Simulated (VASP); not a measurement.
# BIO3 (R-3c) in VASP: single point with PBE

Aim: the single point of BIO3 with PBE.

Everything below comes from runs of VASP 6.6.1. Logs are shortened: lines on timing, memory, paths and dates and some standing lists are left out, and cuts for length are marked.

### 1 The cell of the first run

It takes space group R-3c (No. 167, trigonal). The conventional cell has a = 5.437 Å, b = 5.437 Å, c = 17.932 Å, α = 90.00°, β = 90.00°, γ = 120.00°. Within 3.3 Å of I (site symmetry -3) lie 6 O at 2.53 Å. O (site symmetry 2) has 1 B at 1.40 Å within 1.9 Å. Within 1.9 Å of B (site symmetry 32) lie 3 O at 1.40 Å.

### 2 Single point, PBE

INCAR

```
SYSTEM = BIO3
PREC     = Accurate       ! precision mode
ENCUT    = 600            ! plane-wave cutoff, eV
EDIFF    = 1E-6           ! SCF threshold, eV
ISMEAR   = -1             ! smearing method
SIGMA    = 0.1            ! smearing width, eV
LREAL    = .FALSE.        ! projectors in reciprocal space
LASPH    = .TRUE.         ! aspherical terms in the spheres
NELM     = 120            ! most SCF steps
ALGO     = Normal         ! electronic algorithm
ISIF     = 2              ! what is computed and relaxed
LWAVE    = .FALSE.        ! write WAVECAR
LCHARG   = .FALSE.        ! write CHGCAR
GGA      = PE             ! functional
NBANDS   = 39             ! bands
GGA_COMPAT= .FALSE.
```

KPOINTS

```
regular mesh
0
G
  5 5 5
  0 0 0
```

POSCAR

```
BIO3
1.0
    2.7184537939      4.7085000890      0.0000013128
   -2.7184537939      4.7085000890      0.0000013128
   -2.7184537939      1.5694983630      5.9774714376
I O B
2 6 2
Direct
    0.0000000000      0.0000000000      0.0000000000
    0.5000000000      0.0000000000      0.5000000000
    0.9916295694      0.7583704306      0.7500000000
    0.2500000000      0.2416295694      0.7500000000
    0.5083704306      0.5000000000      0.7500000000
    0.0083704306      0.2416295694      0.2500000000
    0.7500000000      0.7583704306      0.2500000000
    0.4916295694      0.5000000000      0.2500000000
    0.2500000000      0.5000000000      0.7500000000
    0.7500000000      0.5000000000      0.2500000000
```

Potentials or basis: VASP PAW PBE potentials, release 64 (I, O, B).

Command:

```console
$ cat potpaw_PBE.64/I/POTCAR potpaw_PBE.64/O/POTCAR potpaw_PBE.64/B/POTCAR > POTCAR
$ mpirun -np 1 vasp_std > vasp.out
```

OUTCAR:

```text
SYSTEM = BIO3
   PREC = Accurate
   ENCUT = 600
   EDIFF = 1E-6
   ISMEAR = -1
   LREAL = .FALSE.
   LASPH = .TRUE.
   NELM = 120
   ISIF = 2
   GGA = PE

 ion  position               nearest neighbor table
   1  0.000  0.000  0.000-   3 2.53   6 2.53   4 2.53   7 2.53   5 2.53   8 2.53
   2  0.500  0.000  0.500-   3 2.53   6 2.53   8 2.53   5 2.53   4 2.53   7 2.53
   3  0.992  0.758  0.750-   9 1.40   2 2.53   1 2.53
   4  0.250  0.242  0.750-   9 1.40   1 2.53   2 2.53
   5  0.508  0.500  0.750-   9 1.40   2 2.53   1 2.53
   6  0.008  0.242  0.250-  10 1.40   2 2.53   1 2.53
   7  0.750  0.758  0.250-  10 1.40   1 2.53   2 2.53
   8  0.492  0.500  0.250-  10 1.40   2 2.53   1 2.53
   9  0.250  0.500  0.750-   4 1.40   5 1.40   3 1.40
  10  0.750  0.500  0.250-   7 1.40   8 1.40   6 1.40

  LATTYP: Found a trigonal (rhomboedric) cell.
 ALAT       =     6.7515539640
 COS(alpha) =     0.6757601272

  Lattice vectors:

 A1 = (  -2.7184537939,   1.5694983630,   5.9774714376)
 A2 = (  -0.0000000000,  -3.1390017260,   5.9774701248)
 A3 = (   2.7184537939,   1.5694983630,   5.9774714376)

Analysis of symmetry for initial positions (statically):
=====================================================================
 Subroutine PRICEL returns:
 Original cell was already a primitive cell.

 Routine SETGRP: Setting up the symmetry group for a
 trigonal (rhombohedral) supercell.

 Subroutine GETGRP returns: Found 12 space group operations
 (whereof  6 operations were pure point group operations)
 out of a pool of 12 trial point group operations.

The static configuration has the point symmetry S_6 .
 The point group associated with its full space group is D_3d.

Analysis of symmetry for dynamics (positions and initial velocities):
=====================================================================
 Subroutine PRICEL returns:
 Original cell was already a primitive cell.

 Routine SETGRP: Setting up the symmetry group for a
 trigonal (rhombohedral) supercell.

 Subroutine GETGRP returns: Found 12 space group operations
 (whereof  6 operations were pure point group operations)
 out of a pool of 12 trial point group operations.

The dynamic configuration has the point symmetry S_6 .
 The point group associated with its full space group is D_3d.

 Subroutine INISYM returns: Found 12 space group operations
 (whereof  6 operations are pure point group operations),
[... 112 lines left out ...]
   ISIF   =      2    stress and relaxation
   ISYM   =      2    0-nonsym 1-usesym 2-fastsym
   POTIM  = 0.5000    time-step for ionic-motion
   TEBEG  =    0.0;   TEEND  =   0.0 temperature during run
   PSTRESS=    0.0 pullay stress
   NELECT =      56.0000    total number of electrons
   NUPDOWN=      -1.0000    fix difference up-down
   EMIN   =  10.00;   EMAX   =-10.00  energy-range for DOS
   EFERMI =   0.00;   METHOD = LEGACY
   ISMEAR =    -1;   SIGMA  =   0.10  broadening in eV -4-tet -1-fermi 0-gaus
   EFERMI_NEDOS =   21; number of points for ismear=-14 and -15
   IALGO  =     38    algorithm
   IMIX   =      4    mixing-type and parameters
     AMIX     =   0.40;   BMIX     =  1.00
     AMIX_MAG =   1.60;   BMIX_MAG =  1.00
  volume/ion in A,a.u.               =      15.30       103.26
  Fermi-wavevector in a.u.,A,eV,Ry     =   1.170991  2.212852 18.656575  1.371220
  Thomas-Fermi vector in A             =   2.307441
   LORBIT       =      0    0 simple, 1 ext, 2 COOP (PROOUT), +10 PAW based schemes
   GGA     = PE    functional components
   LHFCALC =     F    Hartree Fock is set to
   AEXX    =    0.0000 exact exchange contribution
   IVDW    =     0    specifies the selected vdW correction
   LEPSILON=     F    determine dielectric tensor
   LRPA    =     F    only Hartree local field effects (RPA)
 non-spin polarized calculation
  energy-cutoff  :      600.00
  volume of cell :      153.02
 maximum number of plane-waves:      5117
 NGX is ok and might be reduce to    48

 number of electron      56.0000006 magnetization

 Free energy of the ion-electron system (eV)
  ---------------------------------------------------
  ext. energy  EPLUGINS =         0.00000000
  ---------------------------------------------------
  free energy    TOTEN  =       -53.90843806 eV

  energy without entropy =      -53.73550009  energy(sigma->0) =      -53.82196908

 E-fermi :   2.8564     XC(G=0):  -9.2344

 val. band max:        2.8499502619   @ k =   0.4000   0.0000  -0.0000
 cond. band min:       2.8690888686   @ k =   0.2000   0.0000   0.4000
 fundamental gap:      0.0191386066
 Fermi energy:         2.8564365810

 k-point     1 :       0.0000    0.0000    0.0000
  band No.  band energies     occupation
      1     -17.0395      2.00000
      2     -16.6929      2.00000
      3     -15.4083      2.00000
      4     -15.4083      2.00000
      5     -15.4065      2.00000
      6     -15.4065      2.00000
[... 787 lines left out ...]
     38      11.5791      0.00000
     39      11.8007      0.00000

------------------------ aborting loop because EDIFF is reached ----------------------------------------

  FORCE on cell =-STRESS in cart. coord.  units (eV):
  Direction    XX          YY          ZZ          XY          YZ          ZX
  --------------------------------------------------------------------------------------
  -------------------------------------------------------------------------------------
  Total       -7.2324111     -7.2324111     -2.6948609     -0.0000000     -0.0000013     -0.0000000
  in kB      -75.7254168    -75.7254168    -28.2159660     -0.0000000     -0.0000132     -0.0000000
  external PRESSURE =     -59.8889332 kB  Pullay stress =       0.0000000 kB

 VOLUME and BASIS-vectors are now :
 -----------------------------------------------------------------------------
  energy-cutoff  :      600.00
  volume of cell :      153.02
      direct lattice vectors                 reciprocal lattice vectors
     2.718453794  4.708500089  0.000001313     0.183928085  0.106190914  0.055764973
    -2.718453794  4.708500089  0.000001313    -0.183928085  0.106190960 -0.111529858
    -2.718453794  1.569498363  5.977471438     0.000000000 -0.000000047  0.167294831

 POSITION                                       TOTAL-FORCE (eV/Angst)
 -----------------------------------------------------------------------------------
      0.00000      0.00000      0.00000        -0.000000      0.000000      0.000000
      0.00000      3.13900      2.98874        -0.000000      0.000000      0.000000
     -1.40474      9.41700      4.48311        -0.073925      0.000000     -0.000000
     -2.01609      3.49196      4.48310         0.036962     -0.064021     -0.000000
     -2.01609      5.92504      4.48310         0.036962      0.064021      0.000000
     -1.31372      1.56950      1.49437         0.073925      0.000000     -0.000000
     -0.70237      7.49454      1.49437        -0.036962      0.064021      0.000000
     -0.70237      5.06146      1.49437        -0.036962     -0.064021     -0.000000
     -2.71845      4.70850      4.48310        -0.000000      0.000000      0.000000
      0.00000      6.27800      1.49437        -0.000000      0.000000      0.000000
 -----------------------------------------------------------------------------------
    total drift:                                0.000000     -0.000000     -0.000000

  FREE ENERGIE OF THE ION-ELECTRON SYSTEM (eV)
  ---------------------------------------------------
  free  energy   TOTEN  =       -53.9084380572 eV

  energy  without entropy=      -53.7355000939  energy(sigma->0) =      -53.82196908
```

stdout:

```text
POSCAR found type information on POSCAR I O B
 POSCAR found :  3 types and      10 ions
 scaLAPACK will be used
 LDA part: xc-table for (Slater+PW92), standard interpolation
 POSCAR, INCAR and KPOINTS ok, starting setup
 FFT: planning ... GRIDC
 FFT: planning ... GRID_SOFT
 FFT: planning ... GRID
 WAVECAR not read
 entering main loop
```

Wall time 5.6 min (1 thread of Intel Xeon 8481C, shared host); peak memory 0.41 GiB.

Results:

| Property | Result |
| --- | --- |
| Free energy | -53.9084 eV |
| Pressure | -6.0 GPa |
| Largest force | 0.074 eV/Å |
| Band gap on the k mesh | zero (bands 28 and 29 overlap by 0.80 eV) |

Forces in eV/Å, atoms in the order of the input:
```
I    0.000  0.000  0.000
I    0.000  0.000  0.000
O   -0.074  0.000  0.000
O    0.037 -0.064  0.000
O    0.037  0.064  0.000
O    0.074  0.000  0.000
O   -0.037  0.064  0.000
O   -0.037 -0.064  0.000
B    0.000  0.000  0.000
B    0.000  0.000  0.000
```

Levels at points of the mesh, in eV from the Fermi level:
```tsv
k point	band 24	band 25	band 26	band 27	band 28	band 29	band 30	band 31	band 32	band 33
(0.00, 0.00, 0.00)	-1.90	-1.90	-1.19	-0.86	-0.69	-0.69	0.98	0.98	1.20	5.66
```

Caveat: the cell stands under tension; spin-orbit coupling is left out, which moves the levels of the heavy elements.
